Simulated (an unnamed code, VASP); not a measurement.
**MnHg in VASP and in the unnamed code**

The input INCAR:

```
PREC = Accurate
ENCUT = 520
EDIFF = 1E-8
ISMEAR = -1
SIGMA = 0.08
LREAL = F
LASPH = T
NELM = 150
ALGO = Normal
ISIF = 2
LWAVE = F
LCHARG = F
ISPIN = 2
MAGMOM = 4 0
LORBIT = 11
LMAXMIX = 4
GGA = PE
LEFG = T
NBANDS = 24
```

KPOINTS

```
Automatic mesh
0
Gamma
  11 11 11
```

The input POSCAR:

```
MnHg
1.0
    3.2701972106      0.0000000000      0.0000000000
    0.0000000000      3.2701972106      0.0000000000
    0.0000000000      0.0000000000      3.2701972106
Mn Hg
1 1
Direct
    0.5000000000      0.5000000000      0.5000000000
    0.0000000000      0.0000000000      0.0000000000
```

Input for the unnamed code:

```yaml
crystal:
  lattice:
    - [3.2701972106, 0.0, 0.0]
    - [0.0, 3.2701972106, 0.0]
    - [0.0, 0.0, 3.2701972106]
  atoms:
    - { symbol: Mn, position: [0.5, 0.5, 0.5], spin: 4.0 }
    - { symbol: Hg, position: [0.0, 0.0, 0.0] }
magnetization:
  spin_polarized: true
kpoints:
  mp_grid: { grid: [11, 11, 11] }
scf:
  occupations: { method: fermi_dirac, width: 0.08 }
hamiltonian:
  xc: pbe
  pseudopotentials: { kind: all_electron, datasets: crystal }
output:
  forces: true
  stress: true
  eigenvalues: true
  efg: { contact_densities: true }
```

Change from the starting cell: volume scaled by 0.96, crystal datasets.

Alike in both runs: task electric field gradients; functional PBE; k mesh 11 × 11 × 11; occupations fermi-dirac, width 0.08 eV; collinear spin.

|  | VASP | unnamed code |
| --- | --- | --- |
| version | VASP 6.6.1 | unnamed code |
| potentials or method | VASP PAW PBE potentials, release 64 (Mn_pv, Hg), cutoff 520 eV | all-electron PAW with datasets made for the crystal, scalar-relativistic |

The unnamed code gave:

- pressure (GPa): 3.7
- net moment per atom (μB): 1.89
- size of the moment on the site where the two differ most (μB): 3.76

Problem. Estimate VASP's values.

Solution. Pressure (GPa): 4.3; net moment per atom (μB): 1.90; size of the moment on the site where the two differ most (μB): 3.73.

Site moments also hang on the region over which each program counts them. The unnamed code ran all-electron here, and VASP with PAW potentials.

Spin-orbit coupling is off throughout.
